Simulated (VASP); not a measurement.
# H2CO in VASP: notebook, part 2 of 2

VASP 6.6.1.

### 4 Single point, PBE+D3(BJ)

INCAR reads:

```
SYSTEM = H2CO
PREC     = Accurate       ! precision mode
ENCUT    = 520            ! plane-wave cutoff, eV
EDIFF    = 1E-6           ! SCF threshold, eV
ISMEAR   = -1             ! smearing method
SIGMA    = 0.002          ! smearing width, eV
LREAL    = Auto         
LASPH    = .True.         ! aspherical terms in the spheres
NELM     = 120            ! most SCF steps
ALGO     = Normal         ! electronic algorithm
ISIF     = 2              ! what is computed and relaxed
LWAVE    = .False.        ! write WAVECAR
LCHARG   = .False.        ! write CHGCAR
GGA      = PE             ! functional
IVDW     = 12             ! dispersion correction
NBANDS   = 86             ! bands
GGA_COMPAT= .False.
```

KPOINTS reads:

```
regular mesh
0
Gamma
  1 1 1
  0 0 0
```

POSCAR reads:

```
H2CO
1.0
    8.1882440000      0.0000000000      0.0000000000
    0.0000000000      8.1882440000      0.0000000000
    0.0000000000      0.0000000000      8.1882440000
O C H
10 10 20
Direct
    0.0456263883      0.5239707073      0.6126344061
    0.3538976122      0.8044215585      0.2523495880
    0.5169484446      0.7045588773      0.6449123890
    0.0729826810      0.8972009139      0.8973841034
    0.7938087824      0.6997226756      0.1169847894
    0.8360522720      0.2054164483      1.1468392979
    0.1203921134      0.0378469425      0.4726410205
    0.2834795837      0.2775320325      1.0397467393
    0.5314936878      0.3329163127      0.3485973305
    0.4912897075      0.0586328400      0.7946026034
    0.1602419273      0.5307242920      0.5177666909
    0.4757308160      0.8931585331      0.2436419823
    0.6471595131      0.6334569414      0.6547191315
    0.1519495511      0.8021622218      0.8102225581
    0.9121369612      0.6670172506      0.1986262256
    0.8057160974      0.1406162298      1.0070291017
    0.0880164294      0.1005099506      0.3369831187
    0.2185450263      0.2874120507      0.9085830857
    0.5161301984      0.4369435010      0.2406010373
    0.4085369220      0.0705035170      0.6697895178
    0.2598481433      0.6358139792      0.5206855096
    0.1725278338      0.4543709250      0.4093918061
    0.5917996581      0.8589998051      0.3008215192
    0.4765490623      1.0143078296      0.1773640356
    0.6939705265      0.5731998216      0.7787017583
    0.7259309811      0.6113398673      0.5367451190
    0.2261901331      0.8446133261      0.7117643294
    0.1570666433      0.6698994314      0.8332433670
    1.0377560805      0.6403082273      0.1485788650
    0.9015852483      0.6577234386      0.3442007835
    0.7121429210      0.2043417368      0.9211865206
    0.8824236308      0.0359661974      0.9759235313
    0.0484597186      0.2226728954      0.3142187751
    0.0923030628      0.0460416177      0.2179954579
    0.2749918053      0.3600039276      0.8128726990
    0.1039783377      0.2222943039      0.8784911637
    0.5087537694      0.5746531247      0.2706685341
    0.5304189763      0.4222028557      0.1009373927
    0.2623517326      0.0790157206      0.6766652288
    0.4457121698      0.0372118857      0.5454771499
```

Command:

```bash
$ cat potpaw_PBE.64/O/POTCAR potpaw_PBE.64/C/POTCAR potpaw_PBE.64/H/POTCAR > POTCAR
$ mpirun -np 1 vasp_gam > vasp.out
```

Wall time 2.6 min (1 thread of Intel Xeon (Emerald Rapids), shared host); peak memory 0.53 GiB.

The run converged. Its results:

| Quantity | Value |
| --- | --- |
| Free energy | -222.6013 eV |
| Pressure | -1.8 GPa |
| Largest force | 4.074 eV/Å |
| Band gap on the k mesh | 2.57 eV |
| Dispersion energy per atom | -0.041 eV |

Forces on the atoms (eV/Å):
```
O    0.156 -0.294 -0.074
O    0.875  0.774 -0.195
O    0.365 -0.113  0.223
O    0.725 -0.843 -0.811
O   -0.178  0.044 -0.443
O   -1.108 -1.284 -3.194
O   -0.751  0.738 -2.235
O    0.219 -0.216  1.453
O   -0.571  0.676 -1.252
O   -0.141  0.518 -1.175
C    0.981  2.294 -0.050
C   -1.120  0.080 -0.336
C    0.629 -1.059 -0.025
C   -0.988  0.464  1.882
C    0.412 -0.389  2.003
C    0.233  2.829  2.923
C    0.596 -0.845  2.092
C   -0.510 -0.203 -0.574
C    1.296  1.076  0.165
C   -2.129 -1.212  1.603
H   -1.061 -1.306  0.271
H   -0.056 -0.803 -0.357
H    0.349 -0.170  0.262
H   -0.199 -0.520  0.188
H   -0.429  0.872 -1.509
H   -0.534  0.231  1.379
H    0.510  0.419 -1.089
H   -0.131 -0.184  0.226
H   -0.449  0.167  0.002
H    0.165  0.177 -1.686
H    0.973 -1.008  0.760
H   -0.397 -0.431 -0.615
H   -0.278  1.573  0.784
H    0.432 -1.561 -0.721
H    0.182  0.487 -0.773
H   -0.171 -0.063 -0.078
H   -0.350 -1.190  0.084
H   -0.233 -0.672  1.235
H    1.946  0.603  0.010
H    0.740  0.348 -0.351
```

Stress tensor (GPa, compression positive):
```
-1.39 -0.20 -0.36
-0.20 -0.92  0.92
-0.36  0.92 -3.12
```

Levels at points of the mesh, in eV from the valence-band top:
```csv
k point,band 58,band 59,band 60,band 61,band 62,band 63
"(0.00, 0.00, 0.00)",-0.38,-0.11,0.00,2.57,2.65,2.88
```

Caveat: the k points lie up to 0.77 Å⁻¹ apart; the atoms stand as in a frame of molecular dynamics.

### 5 Single point, PBE+D3(BJ)

INCAR reads:

```
PREC = Accurate ; ENCUT = 520
EDIFF = 1E-6 ; ISMEAR = -1
SIGMA = 0.02 ; LREAL = Auto
LASPH = True ; NELM = 120
ALGO = Normal ; ISIF = 2
LWAVE = False ; LCHARG = False
GGA = PE ; IVDW = 12
NBANDS = 86 ; GGA_COMPAT = False
```

KPOINTS reads:

```
Automatic mesh
0
Gamma
  1 1 1
```

POSCAR reads:

```
H2CO
1.0
    8.1882440000      0.0000000000      0.0000000000
    0.0000000000      8.1882440000      0.0000000000
    0.0000000000      0.0000000000      8.1882440000
O C H
10 10 20
Direct
    0.0596587009      0.5578485448      0.5749706530
    0.3792632462      0.8059603500      0.2443014644
    0.5086804936      0.6818433842      0.6758225573
    0.0666565383      0.8988496190      0.8630299732
    0.7832814948      0.7087233844      0.0822398551
    0.8033834849      0.2340428546      1.1701165720
    0.1229934037     -0.0132018538      0.4644707705
    0.2395507511      0.2430924140      1.0753954083
    0.5090102347      0.3308279529      0.3461792296
    0.4740332604      0.0916313681      0.7486708994
    0.1847404645      0.5186215750      0.5087171315
    0.4970784945      0.8963826676      0.2605564758
    0.6326142699      0.6195223298      0.7222061287
    0.1563827360      0.7831960064      0.8615033944
    0.8811535172      0.6437644017      0.1717462254
    0.8106011496      0.1467591830      1.0569787613
    0.1252649530      0.0591579831      0.3337101337
    0.2222332407      0.2565018825      0.9291735811
    0.5055418476      0.4216532873      0.2282052171
    0.4360153410      0.0930968838      0.6069311076
    0.3028976665      0.5103902619      0.5712091628
    0.1927030997      0.4547617291      0.3942237188
    0.5939368685      0.8597569882      0.3505269262
    0.5050533423      1.0187043767      0.2050867072
    0.6383908442      0.5100605209      0.7975336348
    0.7440667376      0.6770926709      0.6952528527
    0.2410406920      0.7521637118      0.7661349613
    0.1796111596      0.7179194953      0.9790621774
    0.8455048482      0.5720640469      0.2761275800
    1.0235283658      0.6606178321      0.1597412095
    0.8045314722      0.2008122865      0.9243251667
    0.8282972515      0.0098922309      1.0702661035
    0.1527433721      0.1854365844      0.3072942135
    0.0842671518      0.0001099137      0.2105335405
    0.2496505966      0.3798983030      0.8660953435
    0.1748604463      0.1509603280      0.8603065566
    0.4320828739      0.5285748690      0.2026197558
    0.5855834291      0.4246575945      0.1253626541
    0.3742316423      0.2012153033      0.5486890718
    0.4400577218     -0.0165725399      0.5316524520
```

Command:

```bash
$ cat potpaw_PBE.64/O/POTCAR potpaw_PBE.64/C/POTCAR potpaw_PBE.64/H/POTCAR > POTCAR
$ mpirun -np 1 vasp_gam > vasp.out
```

Wall time 85 s (1 thread of Intel Xeon 8481C, shared host); peak memory 0.52 GiB.

The run converged. Its results:

```yaml
Free_energy: -222.8091 eV
Pressure: 1.9 GPa
Largest_force: 4.704 eV/Å
Band_gap_on_the_k_mesh: 2.73 eV
Dispersion_energy_per_atom: -0.041 eV
```

Forces on the atoms (eV/Å):
```
O   -1.257  0.759  0.378
O    0.049  0.174 -0.479
O   -2.035  0.492 -0.583
O   -1.309  1.302 -0.378
O   -0.395  0.206 -0.564
O    0.022  2.434  3.358
O    0.302  0.568 -0.559
O    0.443  0.263  0.762
O   -0.176  0.320 -0.273
O    0.697  0.083  1.464
C    1.109 -1.384  0.652
C   -0.166 -0.640  1.036
C    0.315 -0.320  0.622
C    1.284 -0.446  1.609
C    2.114  0.509  0.033
C    0.375 -2.229 -4.125
C   -1.478 -1.727 -0.966
C    0.029  0.872 -0.881
C   -0.116  0.447  0.053
C   -1.577  0.731 -0.859
H    0.458  0.670  0.437
H   -0.424 -0.086 -1.564
H    0.115  0.239 -0.423
H    0.068  0.121 -0.322
H   -0.184 -0.799  0.381
H    2.077  0.661 -0.391
H    0.288 -0.231 -1.200
H   -0.190 -0.513 -0.043
H   -0.362 -0.703  0.823
H   -1.426 -0.130 -0.110
H    0.014 -0.793  0.962
H   -0.161  0.470 -0.351
H    0.503  0.965  0.697
H    0.404  0.024  1.175
H   -0.204 -1.031  0.210
H   -0.055  0.139 -0.517
H   -1.535  0.609  1.099
H    1.583 -1.230 -0.949
H    0.406 -0.240  0.161
H    0.394 -0.552 -0.373
```

Stress tensor (GPa, compression positive):
```
 2.19 -0.86 -0.64
-0.86  1.08  1.33
-0.64  1.33  2.44
```

Levels at points of the mesh, in eV from the valence-band top:
```csv
k point,band 56,band 57,band 58,band 59,band 60,band 61,band 62,band 63,band 64,band 65
"(0.00, 0.00, 0.00)",-0.42,-0.36,-0.25,-0.11,0.00,2.73,2.94,2.98,3.07,3.14
```

Caveat: the k points lie up to 0.77 Å⁻¹ apart.

### 6 Overview

| cell | smearing | gap on the mesh (eV) | pressure (GPa) | largest force (eV/Å) |
| --- | --- | --- | --- | --- |
| as given, atomic positions A | fermi-dirac 0.02 eV | 2.75 | 0.1 | 3.61 |
| as given, atomic positions B | fermi-dirac 0.02 eV | 2.64 | 0.5 | 3.83 |
| as given, atomic positions C | fermi-dirac 0.002 eV | 2.57 | -1.8 | 4.07 |
| as given, atomic positions D | fermi-dirac 0.02 eV | 2.73 | 1.9 | 4.70 |

Alike in all rows: task single point; level PBE+D3(BJ); potentials or basis VASP PAW PBE potentials, release 64 (O, C, H); no spin polarisation; k mesh 1 × 1 × 1; cutoff (eV) 520.

Caveats: all runs use coarse meshes; the atoms stand as in a frame of molecular dynamics (at least some runs).

Absolute energies hang on the potentials; compare differences alone.
